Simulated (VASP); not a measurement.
# HfSi (P1) in VASP: relaxation of cell and atoms with r2SCAN

Aim: the relaxation of cell and atoms of HfSi with r2SCAN.

Everything below comes from runs of VASP 6.6.1. Logs are shortened: lines on timing, memory, paths and dates and some standing lists are left out, and cuts for length are marked.

## Step 1: The cell of the first run

The typed cell holds 2 atoms: a = 3.674 Å, b = 3.674 Å, c = 3.673 Å, α = 60.04°, β = 60.06°, γ = 60.03°.

## Step 2: Relaxation of cell and atoms, r2SCAN

Input file POSCAR:

```
HfSi
1.0
   -0.0020475100      2.5973021100      2.5989194200
    2.5974644500     -0.0012307400      2.5981026500
    2.5979301600      2.5969510500     -0.0016964500
Hf Si
1 1
Direct
    0.9944990000      0.9915780000      0.9702030000
    0.5180230000      0.5024560000      0.5467610000
```

Input file INCAR.step1:

```
ALGO = Normal
EDIFF = 1E-4
ENCUT = 600
GGA = PE
ISMEAR = -1
LASPH = True
LCHARG = False
LREAL = False
LWAVE = True
NELM = 100
PREC = Accurate
SIGMA = 0.1
```

Input file INCAR.step2:

```
ALGO = Normal
EDIFF = 1E-7
EDIFFG = -0.01
ENCUT = 600
IBRION = 2
ISIF = 3
ISMEAR = -1
ISTART = 1
LASPH = True
LCHARG = False
LMIXTAU = True
LREAL = False
LWAVE = False
METAGGA = R2SCAN
NELM = 100
NSW = 60
PREC = Accurate
SIGMA = 0.1
```

Input file KPOINTS:

```
k-points
0
Gamma
  6 6 6
```

Potentials or basis: VASP PAW PBE potentials, release 64 (Hf_pv, Si).

On the command line:

```console
$ cat potpaw_PBE.64/Hf_pv/POTCAR potpaw_PBE.64/Si/POTCAR > POTCAR
$ cp INCAR.step1 INCAR
$ mpirun -np 1 vasp_std > vasp.out
$ cp INCAR.step2 INCAR
$ mpirun -np 1 vasp_std > vasp.out
```

OUTCAR:

```text
EDIFF = 1E-7
   EDIFFG = -0.01
   ENCUT = 600
   IBRION = 2
   ISIF = 3
   ISMEAR = -1
   ISTART = 1
   LASPH = True
   LREAL = False
   METAGGA = R2SCAN
   NELM = 100
   NSW = 60
   PREC = Accurate

 ion  position               nearest neighbor table
   1  0.994  0.992  0.970-   2 2.35   2 2.39   2 2.53   2 2.71   2 2.84   2 2.87
   2  0.518  0.502  0.547-   1 2.35   1 2.39   1 2.53   1 2.71   1 2.84   1 2.87

  LATTYP: Found a base centered monoclinic cell.
 ALAT       =    24.0841464487
 B/A-ratio  =     0.1526137909
 C/A-ratio  =     0.6287884999
 COS(beta)  =    -0.9986283369

  Lattice vectors:

 A1 = (  -7.7908115500,  -5.1917916800,  -7.7934282700)
 A2 = (  -5.1912995900,  -7.7903245300,  -7.7942450400)
 A3 = (   7.7887640400,   7.7890937900,  10.3923476900)

Analysis of symmetry for initial positions (statically):
=====================================================================
 Subroutine PRICEL returns:
 Original cell was already a primitive cell.

 Routine SETGRP: Setting up the symmetry group for a
 base centered monoclinic supercell.

 Subroutine GETGRP returns: Found  1 space group operations
 (whereof  1 operations were pure point group operations)
 out of a pool of  4 trial point group operations.

The static configuration has the point symmetry C_1 .

Analysis of symmetry for dynamics (positions and initial velocities):
=====================================================================
 Subroutine PRICEL returns:
 Original cell was already a primitive cell.

 Routine SETGRP: Setting up the symmetry group for a
 base centered monoclinic supercell.

 Subroutine GETGRP returns: Found  1 space group operations
 (whereof  1 operations were pure point group operations)
 out of a pool of  4 trial point group operations.

The dynamic configuration has the point symmetry C_1 .

 Subroutine INISYM returns: Found  1 space group operations
 (whereof  1 operations are pure point group operations),
 and found     1 'primitive' translations

----------------------------------------------------------------------------------------

                                     Primitive cell

  volume of cell :      35.0955

  direct lattice vectors                    reciprocal lattice vectors
    -0.002047510  2.597302110  2.598919420    -0.192250781  0.192448880  0.192294721
     2.597464450 -0.001230740  2.598102650     0.192436827 -0.192383685  0.192415572
     2.597930160  2.596951050 -0.001696450     0.192367969  0.192500873 -0.192229526

  length of vectors
     3.674284229  3.673820962  3.673336188     0.333127894  0.333267411  0.333187953

  position of ions in fractional coordinates (direct lattice)
     0.994499000  0.991578000  0.970203000
     0.518023000  0.502456000  0.546761000

  ion indices of the primitive-cell ions
   primitive index   ion index
                 1           1
                 2           2

----------------------------------------------------------------------------------------

 KPOINTS: k-points

Automatic generation of k-mesh.
 Grid dimensions read from file:
 generate k-points for:    6    6    6

 Generating k-lattice:

  Cartesian coordinates                     Fractional coordinates (reciprocal lattice)
    -0.032041797  0.032074813  0.032049120     0.166666667  0.000000000 -0.000000000
     0.032072805 -0.032063948  0.032069262     0.000000000  0.166666667 -0.000000000
     0.032061328  0.032083479 -0.032038254     0.000000000  0.000000000  0.166666667

  Length of vectors
     0.055521316  0.055544569  0.055531326

  Shift w.r.t. Gamma in fractional coordinates (k-lattice)
     0.000000000  0.000000000  0.000000000

 Subroutine IBZKPT returns following result:
 ===========================================

 Found    112 irreducible k-points:

 Following reciprocal coordinates:
            Coordinates               Weight
  0.000000  0.000000  0.000000      1.000000
  0.166667  0.000000 -0.000000      2.000000
  0.333333 -0.000000 -0.000000      2.000000
  0.500000  0.000000 -0.000000      1.000000
 -0.000000  0.166667 -0.000000      2.000000
  0.166667  0.166667 -0.000000      2.000000
[... 16 lines left out ...]
  0.333333  0.000000  0.166667      2.000000
  0.500000 -0.000000  0.166667      2.000000
 [... further k-points ...]
   k-points           NKPTS =    112   k-points in BZ     NKDIM =    112   number of bands    NBANDS=     11
   number of dos      NEDOS =    301   number of ions     NIONS =      2
   total plane-waves  NPLWV =  27000
   dimension x,y,z NGX =    30 NGY =   30 NGZ =   30
   dimension x,y,z NGXF=    60 NGYF=   60 NGZF=   60
   ions per type =               1   1
   NGX,Y,Z   is equivalent  to a cutoff of  13.57, 13.58, 13.58 a.u.
   NGXF,Y,Z  is equivalent  to a cutoff of  27.15, 27.15, 27.15 a.u.
 SYSTEM =  unknown system
   PREC   = accura    normal or accurate (medium, high low for compatibility)
   ISTART =      1    job   : 0-new  1-cont  2-samecut
   ICHARG =      0    charge: 1-file 2-atom 10-const
   ISPIN  =      1    spin polarized calculation?
   LNONCOLLINEAR =      F non collinear calculations
   LSORBIT =      F    spin-orbit coupling
   LASPH  =      T    aspherical Exc in radial PAW
   ENCUT  =  600.0 eV  44.10 Ry    6.64 a.u.   7.34  7.34  7.34*2*pi/ulx,y,z
   NELM   =    100;   NELMIN=  2; NELMDL=  0     # of ELM steps
   EDIFF  = 0.1E-06   stopping-criterion for ELM
   LREAL  =      F    real-space projection
   EDIFFG = -.1E-01   stopping-criterion for IOM
   NSW    =     60    number of steps for IOM
   IBRION =      2    ionic relax: 0-MD 1-quasi-New 2-CG
   NFREE  =      1    steps in history (QN), initial steepest desc. (CG)
   ISIF   =      3    stress and relaxation
   ISYM   =      2    0-nonsym 1-usesym 2-fastsym
   POTIM  = 0.5000    time-step for ionic-motion
   TEBEG  =    0.0;   TEEND  =   0.0 temperature during run
   PSTRESS=    0.0 pullay stress
   NELECT =      14.0000    total number of electrons
   NUPDOWN=      -1.0000    fix difference up-down
   EMIN   =  10.00;   EMAX   =-10.00  energy-range for DOS
   EFERMI =   0.00;   METHOD = LEGACY
   ISMEAR =    -1;   SIGMA  =   0.10  broadening in eV -4-tet -1-fermi 0-gaus
   EFERMI_NEDOS =   21; number of points for ismear=-14 and -15
   IALGO  =     38    algorithm
   IMIX   =      4    mixing-type and parameters
     AMIX     =   0.40;   BMIX     =  1.00
     AMIX_MAG =   1.60;   BMIX_MAG =  1.00
  volume/ion in A,a.u.               =      17.55       118.42
  Fermi-wavevector in a.u.,A,eV,Ry     =   1.205129  2.277364 19.760232  1.452336
  Thomas-Fermi vector in A             =   2.340834
   LORBIT       =      0    0 simple, 1 ext, 2 COOP (PROOUT), +10 PAW based schemes
   METAGGA = R2SCAN    functional components
   LHFCALC =     F    Hartree Fock is set to
   AEXX    =    0.0000 exact exchange contribution
   IVDW    =     0    specifies the selected vdW correction
   LEPSILON=     F    determine dielectric tensor
   LRPA    =     F    only Hartree local field effects (RPA)
 conjugate gradient relaxation of ions
 non-spin polarized calculation
  energy-cutoff  :      600.00
  volume of cell :       35.10
 maximum number of plane-waves:      1211
 NGX is ok and might be reduce to    30
   NGX = 15   NGY = 15   NGZ = 15

--------------------------------------- Ionic step        1  -------------------------------------------

 number of electron      14.0000000 magnetization

 Free energy of the ion-electron system (eV)
  ---------------------------------------------------
  ext. energy  EPLUGINS =         0.00000000
  ---------------------------------------------------
  free energy    TOTEN  =       -54.18458868 eV

  energy without entropy =      -54.17028295  energy(sigma->0) =      -54.17743581

------------------------ aborting loop because EDIFF is reached ----------------------------------------

  FORCE on cell =-STRESS in cart. coord.  units (eV):
  Direction    XX          YY          ZZ          XY          YZ          ZX
  --------------------------------------------------------------------------------------
  -------------------------------------------------------------------------------------
  Total        5.0044102      5.9159487      2.5670080     -1.6132064     -0.5962735     -0.5083965
  in kB      228.4607814    270.0742395    117.1887650    -73.6459187    -27.2210129    -23.2092587
  external PRESSURE =     205.2412620 kB  Pullay stress =       0.0000000 kB
[... 89 lines left out ...]
  FREE ENERGIE OF THE ION-ELECTRON SYSTEM (eV)
  ---------------------------------------------------
  free  energy   TOTEN  =       -54.9665216455 eV

  energy  without entropy=      -54.9483440985  energy(sigma->0) =      -54.95743287

[... ionic steps 4 to 13 ...]

--------------------------------------- Ionic step       14  -------------------------------------------

 number of electron      14.0000001 magnetization

------------------------ aborting loop because EDIFF is reached ----------------------------------------
[... 67 lines left out ...]
--------------------------------------- Ionic step       16  -------------------------------------------

 number of electron      14.0000001 magnetization

 Free energy of the ion-electron system (eV)
  ---------------------------------------------------
  ext. energy  EPLUGINS =         0.00000000
  ---------------------------------------------------
  free energy    TOTEN  =       -55.11575688 eV

  energy without entropy =      -55.09529314  energy(sigma->0) =      -55.10552501

 E-fermi :   6.0457     XC(G=0): -11.6950

 val. band max:        6.0122104014   @ k =   0.1667  -0.0000   0.1667
 cond. band min:       6.1439621924   @ k =   0.5000  -0.0000   0.5000
 fundamental gap:      0.1317517910
 Fermi energy:         6.0457005821

 k-point     1 :       0.0000    0.0000    0.0000
  band No.  band energies     occupation
      1     -25.7240      2.00000
      2     -25.7223      2.00000
      3     -25.7221      2.00000
      4      -4.7785      2.00000
      5       6.4072      0.05240
      6       6.4482      0.03509
      7       6.4531      0.03344
      8       7.0166      0.00012
      9       7.0178      0.00012
     10       8.5252      0.00000
     11       8.5652      0.00000
[... 309 lines left out ...]
 k-point    24 :       0.5000   -0.0000    0.1667
  band No.  band energies     occupation
      1     -25.8734      2.00000
      2     -25.7679      2.00000
      3     -25.7533      2.00000
      4      -1.5507      2.00000
      5       1.1035      2.00000
      6       3.5304      2.00000
      7       4.2025      2.00000
      8       8.1192      0.00000
      9       9.7374      0.00000
     10       9.9896      0.00000
     11      12.1976      0.00000

 [... further k-points ...]

------------------------ aborting loop because EDIFF is reached ----------------------------------------

  FORCE on cell =-STRESS in cart. coord.  units (eV):
  Direction    XX          YY          ZZ          XY          YZ          ZX
  --------------------------------------------------------------------------------------
  -------------------------------------------------------------------------------------
  Total        0.0049781      0.0005397     -0.0065801     -0.0094980      0.0124060      0.0131704
  in kB        0.2094687      0.0227099     -0.2768811     -0.3996587      0.5220218      0.5541860
  external PRESSURE =      -0.0149008 kB  Pullay stress =       0.0000000 kB
[... 17 lines left out ...]
  FREE ENERGIE OF THE ION-ELECTRON SYSTEM (eV)
  ---------------------------------------------------
  free  energy   TOTEN  =       -55.1157568796 eV

  energy  without entropy=      -55.0952931423  energy(sigma->0) =      -55.10552501

 reached required accuracy - stopping structural energy minimisation
```

Wall time 29 min (1 thread of AMD EPYC 9R45 (Zen 5), shared host); peak memory 0.2 GiB.

Results:

* Free energy: -55.1158 eV
* Relaxed volume: 19.04 Å³/atom
* Relaxed cell: a = 3.771 Å, b = 3.771 Å, c = 3.780 Å, α = 60.11°, β = 60.11°, γ = 60.02°
* Space group after relaxing (to 0.1 Å): Fm-3m (No. 225)
* Energy gained by relaxing: 465.6 meV/atom
* Ionic steps: 16
* Pressure after relaxing: 0.0 GPa
* Largest force after relaxing: 0.009 eV/Å
* Band gap on the k mesh: zero (bands 7 and 8 overlap by 0.50 eV)

Forces on the atoms (eV/Å):
```
Hf  -0.003  0.002 -0.008
Si   0.003 -0.002  0.008
```

Stress tensor (GPa, compression positive):
```
 0.02 -0.04  0.06
-0.04  0.00  0.05
 0.06  0.05 -0.03
```

The path:
```
step  energy change (eV)  largest force (eV/Å)  pressure (GPa)  volume (Å³)
   1              0.0000                4.5998           20.52        35.10
   2             -0.2092                0.2976          -17.29        47.66
   3             -0.7819                0.9565           -6.39        40.76
   4             -0.7844                1.0570           -5.56        40.47
   5             -0.7845                1.1173           -5.06        40.30
   6             -0.9225                0.2671            0.78        37.85
   7             -0.9238                0.1560            1.56        37.61
   8             -0.9278                0.1033           -0.62        38.27
   9             -0.9286                0.0359           -0.02        38.08
  10             -0.9295                0.0169           -0.06        38.09
  11             -0.9307                0.0501           -0.18        38.13
  12             -0.9307                0.0614           -0.20        38.14
  13             -0.9310                0.0069            0.36        37.97
  14             -0.9311                0.0147            0.20        38.01
  15             -0.9311                0.0279           -0.17        38.13
  16             -0.9312                0.0090            0.00        38.08
```

Final structure:
```xyz
2
Lattice="-0.0012 2.6668 2.6666 2.6661 -0.0005 2.6665 2.6725 2.6731 -0.0079" Properties=species:S:1:pos:R:3 pbc="T T T"
Hf    2.6810    0.0388    2.6756
Si    2.6833    2.7091    2.6709
```

Caveat: the PAW data sets were made with another functional, which shifts forces and pressure a little; spin-orbit coupling is left out, which moves the levels of the heavy elements.

The gap in the log of VASP goes by the Fermi energy; the results here count the filled bands.